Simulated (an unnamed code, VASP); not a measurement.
Two plane-wave programs on TiO2

The input INCAR:

```
  PREC = Accurate
  ENCUT = 520
  EDIFF = 1E-8
  ISMEAR = -1
  SIGMA = 0.02
  LREAL = False
  LASPH = True
  NELM = 100
  ALGO = Normal
  ISIF = 2
  LWAVE = False
  LCHARG = False
  GGA = PE
  LEFG = True
  NBANDS = 60
```

The input KPOINTS:

```
Automatic mesh
0
Gamma
  5 4 4
```

Contents of POSCAR:

```
TiO2
1.0
    4.8126997814      0.0000000000      0.0000000000
    0.0000000000      4.8718844600      0.0000000000
   -0.8628854487      0.0000000000      4.9665942755
Ti O
4 8
Direct
    0.2774352600      0.4471916400      0.7131482700
    0.7225647400      0.9471916400      0.7868517300
    0.7225647400      0.5528083600      0.2868517300
    0.2774352600      0.0528083600      0.2131482700
    0.4453609900      0.7423682600      0.9667718600
    0.5546390100      0.2423682600      0.5332281400
    0.5546390100      0.2576317400      0.0332281400
    0.4453609900      0.7576317400      0.4667718600
    0.0638382200      0.3230344800      0.3515567400
    0.9361617800      0.8230344800      0.1484432600
    0.9361617800      0.6769655200      0.6484432600
    0.0638382200      0.1769655200      0.8515567400
```

Input for the unnamed code:

```yaml
crystal:
  lattice:
    - [4.8126997814, 0.0, 0.0]
    - [0.0, 4.87188446, 0.0]
    - [-0.8628854487, 0.0, 4.9665942755]
  atoms:
    - { symbol: Ti, position: [0.27743526, 0.44719164, 0.71314827] }
    - { symbol: Ti, position: [0.72256474, 0.94719164, 0.78685173] }
    - { symbol: Ti, position: [0.72256474, 0.55280836, 0.28685173] }
    - { symbol: Ti, position: [0.27743526, 0.05280836, 0.21314827] }
    - { symbol: O, position: [0.44536099, 0.74236826, 0.96677186] }
    - { symbol: O, position: [0.55463901, 0.24236826, 0.53322814] }
    - { symbol: O, position: [0.55463901, 0.25763174, 0.03322814] }
    - { symbol: O, position: [0.44536099, 0.75763174, 0.46677186] }
    - { symbol: O, position: [0.06383822, 0.32303448, 0.35155674] }
    - { symbol: O, position: [0.93616178, 0.82303448, 0.14844326] }
    - { symbol: O, position: [0.93616178, 0.67696552, 0.64844326] }
    - { symbol: O, position: [0.06383822, 0.17696552, 0.85155674] }
kpoints:
  mp_grid: { grid: [5, 4, 4] }
scf:
  occupations: { method: fermi_dirac, width: 0.02 }
hamiltonian:
  xc: pbe
  pseudopotentials: { kind: paw, frozen_core: stored }
output:
  forces: true
  stress: true
  populations: true
  efg: { quadrupole_moments_barn: { Ti: 0.247, O: -0.02558 } }
```

Alike in both runs: task electric field gradients; functional PBE; k mesh 5 × 4 × 4; occupations fermi-dirac, width 0.02 eV; no spin polarisation.

|  | VASP | unnamed code |
| --- | --- | --- |
| version | VASP 6.6.1 | unnamed code |
| potentials or method | VASP PAW PBE potentials, release 64 (Ti_sv, O) | plane-wave PAW, scalar-relativistic |
| plane-wave cutoff (eV) | 520 | 420 |
| valence electrons in the cell | 96 | 96 |

|  | VASP | unnamed code | unnamed code less VASP |
| --- | --- | --- | --- |
| gap on the k mesh at the Fermi level (eV) | 2.32 | 2.34 | +0.020 |
| pressure (GPa) | 4.9 | 4.1 | -0.81 |
| traceless stress, the component that is largest in VASP (GPa) | 0.09 | 0.13 | +0.040 |
| rms of the force components (eV/Å) | 0.047 | 0.051 | +0.0039 |
| size of Vzz on the site where it differs most (V/Å²) | 22.6 | 25.0 | +2.41 |

Atom by atom the forces differ by 0.022 eV/Å (rms over components).

Run times:

- unnamed code: 4.8 s of wall time on 1 thread of an AMD EPYC 9R45 (Zen 5), started by `dft run input.yaml --threads 1 --pin off --max-ram 3072MiB --backend cpu --events-out ev --progress --plain --runs-dir out`.

Each run was timed once on a shared host, so it is rough. A run may also have computed things that aren't shown. The unnamed code was a development build.
